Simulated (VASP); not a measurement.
**GaSb3: single point with PBE**

Crystal: GaSb3.

```
Ga Sb
1.0
     3.00444    0.00000    0.00000
     0.00000    3.36408    0.00000
     0.00000    0.00000   10.73876
Ga Sb
1 3
Direct
  0.00000 0.00000 0.00000
  0.00000 0.50000 0.23152
  0.00000 0.00000 0.50000
  0.00000 0.50000 0.76848
```

The cell was generated, and may not be a known phase.

* Program: VASP 6.6.1
* Task: single point
* Functional: PBE
* Potentials or basis: VASP PAW PBE potentials, release 64 (Ga_d, Sb)
* Cutoff: 500 eV
* k mesh: 6 × 6 × 2
* Occupations: gaussian, width 0.1 eV
* Spin: no spin polarisation
* Dipole correction: no
* Further INCAR settings: ALGO = Normal; EDIFF = 1e-06; NBANDS = 22

```yaml
Pressure: 0.1 GPa
Largest_force: 0.025 eV/Å
Band_gap_on_the_k_mesh: zero (bands 14 and 15 overlap by 4.40 eV)
```

Forces on the atoms (eV/Å):
```
Ga   0.000  0.000  0.000
Sb   0.000  0.000  0.025
Sb   0.000  0.000  0.000
Sb   0.000  0.000 -0.025
```

Stress tensor (GPa, compression positive):
```
 0.04  0.00  0.00
 0.00  0.44  0.00
 0.00  0.00 -0.07
```

Levels at points of the mesh, in eV from the Fermi level:
```tsv
k point	band 10	band 11	band 12	band 13	band 14	band 15	band 16	band 17	band 18	band 19
(0.00, 0.00, 0.00)	-4.90	0.34	0.35	1.11	2.07	2.74	4.35	5.20	5.21	5.85
(0.50, 0.00, 0.00)	-4.68	-4.04	-3.73	-2.58	-0.91	2.93	3.05	3.14	3.38	4.37
(0.00, 0.50, 0.00)	-5.34	-5.05	-2.60	-2.28	-1.67	-1.25	3.34	3.60	6.49	6.57
(0.50, 0.50, 0.00)	-3.36	-3.28	-3.25	-3.01	-2.68	-0.39	0.17	0.26	0.68	1.12
(0.00, 0.00, 0.50)	-2.92	-2.89	1.29	1.62	3.07	3.17	4.49	4.84	4.87	5.46
(0.50, 0.00, 0.50)	-5.02	-4.63	-3.71	-1.17	-0.46	-0.13	3.58	3.88	4.13	4.77
(0.00, 0.50, 0.50)	-4.72	-4.67	-3.79	-3.48	0.01	0.22	1.80	2.07	6.59	6.64
(0.50, 0.50, 0.50)	-3.32	-3.29	-3.28	-2.30	-2.28	-1.11	-1.06	-0.41	2.35	2.67
```

Run time: 57 s on 1 thread of Intel Xeon 8481C, with other jobs on the host, peak memory 0.25 GiB.

Caveat: spin-orbit coupling is left out, which moves the levels of the heavy elements.
